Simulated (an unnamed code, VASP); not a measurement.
GaN in VASP and in the unnamed code

File INCAR:

```
ALGO = Normal
EDIFF = 1E-6
ENCUT = 600
GGA = PE
GGA_COMPAT = F
ISIF = 2
ISMEAR = 0
LASPH = T
LCHARG = F
LREAL = F
LWAVE = F
NBANDS = 86
NELM = 120
PREC = Accurate
SIGMA = 0.01
```

KPOINTS

```
k-points
0
Gamma
  2 2 3
```

POSCAR

```
GaN
1.0
    6.4372426900      0.0000000000      0.0000000000
   -3.2186213450      5.5748157000      0.0000000000
    0.0000000000      0.0000000000      5.2435339933
Ga N
8 8
Direct
    0.3333333333      0.1666666667      0.4991368700
    0.1666666667      0.3333333333      0.9991368700
    0.3333333333      0.6666666667      0.4991368700
    0.1666666667      0.8333333333      0.9991368700
    0.8333333333      0.1666666667      0.4991368700
    0.6666666667      0.3333333333      0.9991368700
    0.8333333333      0.6666666667      0.4991368700
    0.6666666667      0.8333333333      0.9991368700
    0.3333333333      0.1666666667      0.8758631300
    0.1666666667      0.3333333333      0.3758631300
    0.3333333333      0.6666666667      0.8758631300
    0.1666666667      0.8333333333      0.3758631300
    0.8333333333      0.1666666667      0.8758631300
    0.6666666667      0.3333333333      0.3758631300
    0.8333333333      0.6666666667      0.8758631300
    0.6666666667      0.8333333333      0.3758631300
```

Input for the unnamed code:

```yaml
crystal:
  lattice:
    - [6.43724269, 0.0, 0.0]
    - [-3.218621345, 5.5748157, 0.0]
    - [0.0, 0.0, 5.243533993333]
  atoms:
    - { symbol: Ga, position: [0.3333333333333, 0.1666666666667, 0.49913687] }
    - { symbol: Ga, position: [0.1666666666667, 0.3333333333333, 0.99913687] }
    - { symbol: "N", position: [0.3333333333333, 0.1666666666667, 0.87586313] }
    - { symbol: "N", position: [0.1666666666667, 0.3333333333333, 0.37586313] }
    - { symbol: Ga, position: [0.3333333333333, 0.6666666666667, 0.49913687] }
    - { symbol: Ga, position: [0.1666666666667, 0.8333333333333, 0.99913687] }
    - { symbol: "N", position: [0.3333333333333, 0.6666666666667, 0.87586313] }
    - { symbol: "N", position: [0.1666666666667, 0.8333333333333, 0.37586313] }
    - { symbol: Ga, position: [0.8333333333333, 0.1666666666667, 0.49913687] }
    - { symbol: Ga, position: [0.6666666666667, 0.3333333333333, 0.99913687] }
    - { symbol: "N", position: [0.8333333333333, 0.1666666666667, 0.87586313] }
    - { symbol: "N", position: [0.6666666666667, 0.3333333333333, 0.37586313] }
    - { symbol: Ga, position: [0.8333333333333, 0.6666666666667, 0.49913687] }
    - { symbol: Ga, position: [0.6666666666667, 0.8333333333333, 0.99913687] }
    - { symbol: "N", position: [0.8333333333333, 0.6666666666667, 0.87586313] }
    - { symbol: "N", position: [0.6666666666667, 0.8333333333333, 0.37586313] }
basis:
  ecutwfc: 420.0
  ecutrho_ratio: 4
  xc_grid: 2
  fft_grid_basis: typed
  precision: f64
kpoints:
  mp_grid: { grid: [2, 2, 3] }
hamiltonian:
  pseudopotentials: { kind: paw, paw: { folder: soft_1 } }
scf:
  max_iter: 60
  self_checks: high
  occupations: { method: fixed }
output:
  forces: true
checkpoint:
  write: "../host.point.run"
  compress: false
  write_wavefunctions: true
  write_every: 100000
```

Alike in both runs: task single point; functional PBE; k mesh 2 × 2 × 3; no spin polarisation.

```csv
,VASP,unnamed code
version,VASP 6.6.1,unnamed code
potentials or method,"VASP PAW PBE potentials, release 64 (Ga_d, N)",plane-wave PAW DFT
plane-wave cutoff (eV),600,420
occupations,"gaussian, width 0.01 eV",fixed
valence electrons in the cell,144,144
```

|  | VASP | unnamed code | unnamed code less VASP |
| --- | --- | --- | --- |
| gap on the k mesh at the Fermi level (eV) | 1.70 | 1.70 | -0.004 |

The k mesh is coarse, so the values compare programs but aren't converged.

Time and hardware:

- unnamed code: 1.5 s of wall time on 1 NVIDIA H100 GPU, with 4 threads of an AMD EPYC 7R13 (Zen 3).

Each time is that of a single run on a shared host, so it is rough. A run may also have computed things that aren't shown. The unnamed code was a development build.
